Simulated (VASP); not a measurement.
Wanted: the native input for a VASP 6.6.1 run.

```
Task                   : single point
Functional             : LDA
Potentials or basis    : VASP PAW LDA potentials, release 64 (Ni_sv_GW, O)
Cutoff                 : 700 eV
k mesh                 : 12 × 12 × 6
Occupations            : gaussian, width 0.05 eV
Spin                   : no spin polarisation
Dipole correction      : no
Further INCAR settings : ALGO = Normal; EDIFF = 1e-06; NBANDS = 22
```

The structure of NiO2 lies in POSCAR:

```
NiO2
1.0
    2.7239885620      0.0000000000      0.0000000000
   -1.3619942810      2.3590432943      0.0000000000
    0.0000000000      0.0000000000      4.3267834318
Ni O
1 2
Direct
    0.0000000000      0.0000000000      0.5000000000
    0.6666666667      0.3333333333      0.6829609091
    0.3333333333      0.6666666667      0.3170390909
```

This cell differs from its parent crystal: atoms shifted along a free coordinate, c/a of the conventional cell at fixed volume 1.5884.

These files were run (other wordings do the same):

INCAR

```
PREC = Accurate ; ENCUT = 700
EDIFF = 1E-6 ; ISMEAR = 0
SIGMA = 0.05 ; LREAL = F
LASPH = T ; NELM = 120
ALGO = Normal ; ISIF = 2
LWAVE = F ; LCHARG = T
GGA = CA ; LELF = T
LVHAR = T ; NBANDS = 22
GGA_COMPAT = F
```

KPOINTS

```
regular mesh
0
Gamma
  12 12 6
```

Potentials or basis: VASP PAW LDA potentials, release 64 (Ni_sv_GW, O).

Command:

```sh
$ cat potpaw_LDA.64/Ni_sv_GW/POTCAR potpaw_LDA.64/O/POTCAR > POTCAR
$ mpirun -np 1 vasp_std > vasp.out
```

It gave:

```json
{
 "Pressure": "36.5 GPa",
 "Largest force": "3.654 eV/Å",
 "Band gap on the k mesh": "0.87 eV (least direct gap 1.50 eV)"
}
```

Caveat: the stress differs along the axes, from 31 to 39 GPa; the run has no spin polarisation; forces of over 1 eV/Å act on the atoms, so gaps and moduli don't describe the material at rest.

It took 57 s on 1 thread of AMD EPYC 9R45 96-Core Processor (Zen 5), with other jobs on the host, peak memory 0.2 GiB.
